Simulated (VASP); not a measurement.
# Al2Ru (I4/mmm) in VASP: single point with r2SCAN

Aim: the single point of Al2Ru with r2SCAN.

Everything below comes from runs of VASP 6.6.1. Logs are shortened: lines on timing, memory, paths and dates and some standing lists are left out, and cuts for length are marked.

### Step 1. The cell of the first run

The structure is tetragonal, space group I4/mmm (No. 139). The conventional cell has a = 3.121 Å, b = 3.121 Å, c = 8.444 Å, α = 90.00°, β = 90.00°, γ = 90.00°. Within 3.4 Å of Al (site symmetry 4mm) lie 5 Ru at 2.58 to 2.88 Å and 9 Al at 2.69 to 3.12 Å. Ru (site symmetry 4/mmm) has 10 Al at 2.58 to 2.88 Å and 4 Ru at 3.12 Å within 3.4 Å.

### Step 2. Single point, r2SCAN

The input, POSCAR:

```
Al2Ru
1.0
   -1.5604216200      1.5604216200      4.2218055900
    1.5604216200     -1.5604216200      4.2218055900
    1.5604216200      1.5604216200     -4.2218055900
Al Ru
2 1
Direct
    0.6592021900      0.6592021900      0.0000000000
    0.3407978100      0.3407978100      0.0000000000
    0.0000000000      0.0000000000      0.0000000000
```

The input, INCAR.step1:

```
SYSTEM = Al2Ru
  PREC = Accurate
  ENCUT = 520
  ISMEAR = 0
  SIGMA = 0.1
  LREAL = .False.
  LASPH = .True.
  NELM = 80
  NBANDS = 17
  GGA = PE
  ALGO = Normal
  EDIFF = 1E-4
  LWAVE = .True.
  LCHARG = .False.
```

The input, INCAR.step2:

```
SYSTEM = Al2Ru
  PREC = Accurate
  ENCUT = 520
  EDIFF = 1E-6
  ISMEAR = 0
  SIGMA = 0.1
  LREAL = .False.
  LASPH = .True.
  NELM = 80
  ALGO = Normal
  ISIF = 2
  LWAVE = .False.
  LCHARG = .False.
  METAGGA = R2SCAN
  LMIXTAU = .True.
  NBANDS = 17
  ISTART = 1
```

The input, KPOINTS:

```
Automatic mesh
0
Gamma
  20 20 20
  0 0 0
```

Potentials or basis: VASP PAW PBE potentials, release 64 (Al, Ru_pv).

Launch:

```sh
> cat potpaw_PBE.64/Al/POTCAR potpaw_PBE.64/Ru_pv/POTCAR > POTCAR
> cp INCAR.step1 INCAR
> mpirun -np 1 vasp_std > vasp.out
> cp INCAR.step2 INCAR
> mpirun -np 1 vasp_std > vasp.out
```

OUTCAR:

```text
SYSTEM = Al2Ru
   PREC = Accurate
   ENCUT = 520
   EDIFF = 1E-6
   ISMEAR = 0
   LREAL = .False.
   LASPH = .True.
   NELM = 80
   ISIF = 2
   METAGGA = R2SCAN
   ISTART = 1

 ion  position               nearest neighbor table
   1  0.659  0.659  0.000-   3 2.58   3 2.58   3 2.58   3 2.58   2 2.69   2 2.69   2 2.69   2 2.69
                             2 2.69   3 2.88
   2  0.341  0.341  0.000-   3 2.58   3 2.58   3 2.58   3 2.58   1 2.69   1 2.69   1 2.69   1 2.69
                             1 2.69   3 2.88
   3  0.000  0.000  0.000-   1 2.58   1 2.58   1 2.58   2 2.58   1 2.58   2 2.58   2 2.58   2 2.58
                             1 2.88   2 2.88

  LATTYP: Found a body centered tetragonal cell.
 ALAT       =     3.1208432400
 C/A-ratio  =     2.7055544065

  Lattice vectors:

 A1 = (  -1.5604216200,   1.5604216200,   4.2218055900)
 A2 = (   1.5604216200,  -1.5604216200,   4.2218055900)
 A3 = (   1.5604216200,   1.5604216200,  -4.2218055900)

Analysis of symmetry for initial positions (statically):
=====================================================================
 Subroutine PRICEL returns:
 Original cell was already a primitive cell.

 Routine SETGRP: Setting up the symmetry group for a
 body centered tetragonal supercell.

 Subroutine GETGRP returns: Found 16 space group operations
 (whereof 16 operations were pure point group operations)
 out of a pool of 16 trial point group operations.

The static configuration has the point symmetry D_4h.

Analysis of symmetry for dynamics (positions and initial velocities):
=====================================================================
 Subroutine PRICEL returns:
 Original cell was already a primitive cell.

 Routine SETGRP: Setting up the symmetry group for a
 body centered tetragonal supercell.

 Subroutine GETGRP returns: Found 16 space group operations
 (whereof 16 operations were pure point group operations)
 out of a pool of 16 trial point group operations.

The dynamic configuration has the point symmetry D_4h.

 Subroutine INISYM returns: Found 16 space group operations
 (whereof 16 operations are pure point group operations),
 and found     1 'primitive' translations

----------------------------------------------------------------------------------------

                                     Primitive cell

  volume of cell :      41.1190

  direct lattice vectors                    reciprocal lattice vectors
    -1.560421620  1.560421620  4.221805590     0.000000000  0.320426219  0.118432739
     1.560421620 -1.560421620  4.221805590     0.320426219  0.000000000  0.118432739
     1.560421620  1.560421620 -4.221805590     0.320426219  0.320426219  0.000000000

  length of vectors
     4.763766756  4.763766756  4.763766756     0.341612757  0.341612757  0.453151105

  position of ions in fractional coordinates (direct lattice)
     0.659202190  0.659202190  0.000000000
     0.340797810  0.340797810  0.000000000
     0.000000000  0.000000000  0.000000000

  ion indices of the primitive-cell ions
   primitive index   ion index
                 1           1
                 2           2
                 3           3

----------------------------------------------------------------------------------------

 KPOINTS: Automatic mesh

Automatic generation of k-mesh.
 Grid dimensions read from file:
 generate k-points for:   20   20   20

 Generating k-lattice:

  Cartesian coordinates                     Fractional coordinates (reciprocal lattice)
     0.000000000  0.016021311  0.005921637     0.050000000  0.000000000  0.000000000
     0.016021311  0.000000000  0.005921637     0.000000000  0.050000000  0.000000000
     0.016021311  0.016021311  0.000000000     0.000000000  0.000000000  0.050000000

  Length of vectors
     0.017080638  0.017080638  0.022657555

  Shift w.r.t. Gamma in fractional coordinates (k-lattice)
     0.000000000  0.000000000  0.000000000

 Subroutine IBZKPT returns following result:
 ===========================================

 Found    641 irreducible k-points:

 Following reciprocal coordinates:
            Coordinates               Weight
  0.000000  0.000000  0.000000      1.000000
  0.050000  0.000000 -0.000000      8.000000
  0.100000  0.000000 -0.000000      8.000000
  0.150000  0.000000  0.000000      8.000000
  0.200000  0.000000 -0.000000      8.000000
  0.250000  0.000000 -0.000000      8.000000
[... 16 lines left out ...]
 -0.400000  0.050000  0.000000     16.000000
 -0.350000  0.050000  0.000000     16.000000
 [... further k-points ...]
   k-points           NKPTS =    641   k-points in BZ     NKDIM =    641   number of bands    NBANDS=     17
   number of dos      NEDOS =    301   number of ions     NIONS =      3
   total plane-waves  NPLWV =  46656
   dimension x,y,z NGX =    36 NGY =   36 NGZ =   36
   dimension x,y,z NGXF=    72 NGYF=   72 NGZF=   72
   ions per type =               2   1
   NGX,Y,Z   is equivalent  to a cutoff of  12.56, 12.56, 12.56 a.u.
   NGXF,Y,Z  is equivalent  to a cutoff of  25.13, 25.13, 25.13 a.u.
 SYSTEM =  Al2Ru
   PREC   = accura    normal or accurate (medium, high low for compatibility)
   ISTART =      1    job   : 0-new  1-cont  2-samecut
   ICHARG =      0    charge: 1-file 2-atom 10-const
   ISPIN  =      1    spin polarized calculation?
   LNONCOLLINEAR =      F non collinear calculations
   LSORBIT =      F    spin-orbit coupling
   LASPH  =      T    aspherical Exc in radial PAW
   ENCUT  =  520.0 eV  38.22 Ry    6.18 a.u.   8.86  8.86  8.86*2*pi/ulx,y,z
   NELM   =     80;   NELMIN=  2; NELMDL=  0     # of ELM steps
   EDIFF  = 0.1E-05   stopping-criterion for ELM
   LREAL  =      F    real-space projection
   EDIFFG = 0.1E-04   stopping-criterion for IOM
   NSW    =      0    number of steps for IOM
   IBRION =     -1    ionic relax: 0-MD 1-quasi-New 2-CG
   NFREE  =      0    steps in history (QN), initial steepest desc. (CG)
   ISIF   =      2    stress and relaxation
   ISYM   =      2    0-nonsym 1-usesym 2-fastsym
   POTIM  = 0.5000    time-step for ionic-motion
   TEBEG  =    0.0;   TEEND  =   0.0 temperature during run
   PSTRESS=    0.0 pullay stress
   NELECT =      20.0000    total number of electrons
   NUPDOWN=      -1.0000    fix difference up-down
   EMIN   =  10.00;   EMAX   =-10.00  energy-range for DOS
   EFERMI =   0.00;   METHOD = LEGACY
   ISMEAR =     0;   SIGMA  =   0.10  broadening in eV -4-tet -1-fermi 0-gaus
   EFERMI_NEDOS =   21; number of points for ismear=-14 and -15
   IALGO  =     38    algorithm
   IMIX   =      4    mixing-type and parameters
     AMIX     =   0.40;   BMIX     =  1.00
     AMIX_MAG =   1.60;   BMIX_MAG =  1.00
  volume/ion in A,a.u.               =      13.71        92.49
  Fermi-wavevector in a.u.,A,eV,Ry     =   1.287471  2.432967 22.552766  1.657582
  Thomas-Fermi vector in A             =   2.419483
   LORBIT       =      0    0 simple, 1 ext, 2 COOP (PROOUT), +10 PAW based schemes
   METAGGA = R2SCAN    functional components
   LHFCALC =     F    Hartree Fock is set to
   AEXX    =    0.0000 exact exchange contribution
   IVDW    =     0    specifies the selected vdW correction
   LEPSILON=     F    determine dielectric tensor
   LRPA    =     F    only Hartree local field effects (RPA)
 non-spin polarized calculation
 Gauss-broadening in eV      SIGMA  =   0.10
  energy-cutoff  :      520.00
  volume of cell :       41.12
 maximum number of plane-waves:      1124
   NGX = 17   NGY = 17   NGZ = 17

 number of electron      19.9999999 magnetization

 Free energy of the ion-electron system (eV)
  ---------------------------------------------------
  ext. energy  EPLUGINS =         0.00000000
  ---------------------------------------------------
  free energy    TOTEN  =       -41.17451406 eV

  energy without entropy =      -41.17399632  energy(sigma->0) =      -41.17425519

 E-fermi :  10.6223     XC(G=0): -12.8631

 val. band max:       10.6177809983   @ k =  -0.2000   0.2000   0.0000
 cond. band min:      10.6573606517   @ k =   0.5000   0.5000   0.1500
 fundamental gap:      0.0395796534
 Fermi energy:        10.6222751042

 k-point     1 :       0.0000    0.0000    0.0000
  band No.  band energies     occupation
      1     -33.4699      2.00000
      2     -33.4699      2.00000
      3     -33.3888      2.00000
      4      -0.9850      2.00000
      5       4.8338      2.00000
      6       6.6572      2.00000
[... 9 lines left out ...]
     16      17.2018      0.00000
     17      19.0135      0.00000

 k-point     2 :       0.0500    0.0000   -0.0000
  band No.  band energies     occupation
      1     -33.4735      2.00000
      2     -33.4696      2.00000
      3     -33.3884      2.00000
      4      -0.9352      2.00000
      5       4.8569      2.00000
      6       6.6739      2.00000
[... 9 lines left out ...]
     16      17.4473      0.00000
     17      19.4335      0.00000

 k-point     3 :       0.1000    0.0000   -0.0000
  band No.  band energies     occupation
      1     -33.4841      2.00000
      2     -33.4686      2.00000
      3     -33.3874      2.00000
      4      -0.7866      2.00000
      5       4.9231      2.00000
      6       6.7194      2.00000
[... 9 lines left out ...]
     16      17.8975      0.00000
     17      20.3708      0.00000

 k-point     4 :       0.1500    0.0000    0.0000
  band No.  band energies     occupation
      1     -33.5005      2.00000
      2     -33.4672      2.00000
      3     -33.3858      2.00000
      4      -0.5416      2.00000
      5       5.0218      2.00000
      6       6.7717      2.00000
[... 9 lines left out ...]
     16      18.4941      0.00000
     17      19.9324      0.00000
[... 343 lines left out ...]
      1     -33.6129      2.00000
      2     -33.4606      2.00000
      3     -33.3742      2.00000
      4       2.5482      2.00000
      5       4.0990      2.00000
      6       5.8989      2.00000
[... 9 lines left out ...]
     16      19.9326      0.00000
     17      20.6130      0.00000

 k-point    23 :      -0.4000    0.0500    0.0000
  band No.  band energies     occupation
      1     -33.6026      2.00000
      2     -33.4615      2.00000
      3     -33.3752      2.00000
      4       1.8951      2.00000
      5       4.6324      2.00000
      6       6.0813      2.00000
[... 9 lines left out ...]
     16      19.9325      0.00000
     17      21.1168      0.00000

 k-point    24 :      -0.3500    0.0500    0.0000
  band No.  band energies     occupation
      1     -33.5865      2.00000
      2     -33.4630      2.00000
      3     -33.3768      2.00000
      4       1.2720      2.00000
      5       5.0572      2.00000
      6       6.2189      2.00000
[... 9 lines left out ...]
     16      19.9328      0.00000
     17      21.0289      0.00000

 [... further k-points ...]

------------------------ aborting loop because EDIFF is reached ----------------------------------------

  FORCE on cell =-STRESS in cart. coord.  units (eV):
  Direction    XX          YY          ZZ          XY          YZ          ZX
  --------------------------------------------------------------------------------------
  -------------------------------------------------------------------------------------
  Total        0.0254726      0.0254726     -0.0317214      0.0000000      0.0000000      0.0000000
  in kB        0.9925249      0.9925249     -1.2360081      0.0000000      0.0000000      0.0000000
  external PRESSURE =       0.2496806 kB  Pullay stress =       0.0000000 kB

 VOLUME and BASIS-vectors are now :
 -----------------------------------------------------------------------------
  energy-cutoff  :      520.00
  volume of cell :       41.12
      direct lattice vectors                 reciprocal lattice vectors
    -1.560421620  1.560421620  4.221805590     0.000000000  0.320426219  0.118432739
     1.560421620 -1.560421620  4.221805590     0.320426219  0.000000000  0.118432739
     1.560421620  1.560421620 -4.221805590     0.320426219  0.320426219  0.000000000

 POSITION                                       TOTAL-FORCE (eV/Angst)
 -----------------------------------------------------------------------------------
      0.00000      0.00000      5.56605         0.000000      0.000000     -0.005167
      0.00000      0.00000      2.87756         0.000000      0.000000      0.005167
      0.00000      0.00000      0.00000        -0.000000     -0.000000      0.000000
 -----------------------------------------------------------------------------------
    total drift:                                0.000000     -0.000000      0.000000

  FREE ENERGIE OF THE ION-ELECTRON SYSTEM (eV)
  ---------------------------------------------------
  free  energy   TOTEN  =       -41.1745140604 eV

  energy  without entropy=      -41.1739963198  energy(sigma->0) =      -41.17425519
```

Wall time 32 min (1 thread of Intel Xeon Platinum 8259CL at 2.50GHz (Skylake/Cascade Lake), shared host); peak memory 0.55 GiB.

What came out:

```yaml
Free_energy: -41.1745 eV
Pressure: 0.0 GPa
Largest_force: 0.005 eV/Å
Band_gap_on_the_k_mesh: zero (bands 10 and 11 overlap by 0.03 eV)
```

Forces in eV/Å, atoms in the order of the input:
```
Al   0.000  0.000 -0.005
Al   0.000  0.000  0.005
Ru   0.000  0.000  0.000
```

Caveat: the PAW data sets were made with another functional, which shifts forces and pressure a little.

The gap in the log of VASP goes by the Fermi energy; the results here count the filled bands.